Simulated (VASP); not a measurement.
GaSb: single point with PBE

Crystal: GaSb.

```
Ga Sb
1.0
    -1.57673    2.54778    2.83074
     1.57673   -2.54778    2.83074
     1.57673    2.54778   -2.83074
Ga Sb
1 1
Direct
  0.00000 0.00000 0.00000
  0.50000 0.50000 0.00000
```

| Item | Value |
| --- | --- |
| Program | VASP 6.6.1 |
| Task | single point |
| Functional | PBE |
| Potentials or basis | VASP PAW PBE potentials, release 64 (Ga_d, Sb) |
| Cutoff | 520 eV |
| k mesh | 18 × 18 × 18 |
| Occupations | gaussian, width 0.15 eV |
| Spin | no spin polarisation |

| Property | Result |
| --- | --- |
| Pressure | 3.3 GPa |
| Band gap on the k mesh | zero (bands 9 and 10 overlap by 5.71 eV) |

Stress tensor (GPa, compression positive):
```
3.37 0.00 0.00
0.00 3.35 0.00
0.00 0.00 3.20
```

Levels at points of the mesh, in eV from the Fermi level:
| k point | band 6 | band 7 | band 8 | band 9 | band 10 | band 11 | band 12 | band 13 |
| --- | --- | --- | --- | --- | --- | --- | --- | --- |
| (0.00, 0.00, 0.00) | -12.37 | -2.55 | -2.17 | -1.55 | 3.47 | 4.89 | 6.43 | 7.76 |
| (0.50, 0.00, 0.00) | -10.73 | -8.36 | -0.05 | 1.54 | 2.77 | 3.22 | 4.29 | 6.40 |
| (0.00, 0.50, 0.00) | -8.42 | -6.50 | -1.77 | -0.44 | -0.31 | 0.90 | 2.93 | 3.61 |
| (0.50, 0.50, 0.00) | -8.33 | -5.40 | -3.13 | -2.31 | -2.05 | 3.09 | 4.44 | 7.31 |
| (0.50, 0.50, 0.50) | -9.49 | -5.84 | -5.46 | -5.01 | 2.47 | 6.36 | 10.38 | 10.58 |

Run time: 10 min on 1 thread of AMD EPYC 7R13, with other jobs on the host, peak memory 0.72 GiB.

Caveat: the cell stands under pressure; spin-orbit coupling is left out, which moves the levels of the heavy elements.
